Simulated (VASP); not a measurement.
# AlIn3As4: single point with PBE

The system is AlIn3As4.

```
CELL_PARAMETERS angstrom
6.06417 0.00000 0.00000
0.00000 6.06417 0.00000
0.00000 0.00000 6.06417
ATOMIC_POSITIONS crystal
Al 0.50000 0.50000 0.50000
In 0.00000 0.00000 0.50000
In 0.00000 0.50000 0.00000
In 0.50000 0.00000 0.00000
As 0.26104 0.26104 0.26104
As 0.26104 0.73896 0.73896
As 0.73896 0.26104 0.73896
As 0.73896 0.73896 0.26104
```

* Program: VASP 6.6.1
* Task: single point
* Functional: PBE
* Potentials or basis: VASP PAW PBE potentials, release 64 (Al, In_d, As)
* Cutoff: 520 eV
* k mesh: 6 × 6 × 6
* Occupations: gaussian, width 0.1 eV
* Spin: no spin polarisation
* Dipole correction: no
* Further INCAR settings: ALGO = Fast; EDIFF = 1e-07; NBANDS = 41

- Pressure: 0.1 GPa
- Band gap on the k mesh: 0.03 eV

Forces on the atoms (eV/Å):
```
Al   0.000  0.000  0.000
In   0.000  0.000  0.000
In   0.000  0.000  0.000
In   0.000  0.000  0.000
As   0.001  0.001  0.001
As   0.001 -0.001 -0.001
As  -0.001  0.001 -0.001
As  -0.001 -0.001  0.001
```

Levels at points of the mesh, in eV from the valence-band top:
```csv
k point,band 29,band 30,band 31,band 32,band 33,band 34
"(0.00, 0.00, 0.00)",0.00,0.00,0.00,0.03,1.72,1.72
"(0.50, 0.00, 0.00)",-1.39,-1.07,-1.07,2.28,2.42,2.74
"(0.50, 0.50, 0.00)",-1.04,-0.93,-0.54,2.26,2.84,2.85
"(0.50, 0.50, 0.50)",-0.70,-0.63,-0.63,1.02,1.02,1.02
```

Run time: 6.7 min on 1 thread of Oxide Virtual Turin-like Processor, on a shared host, peak memory 0.4 GiB.

Caveat: the smearing spreads over this small gap; semilocal functionals underestimate gaps, and a narrow one can read as zero; spin-orbit coupling is left out, which moves the levels of the heavy elements.
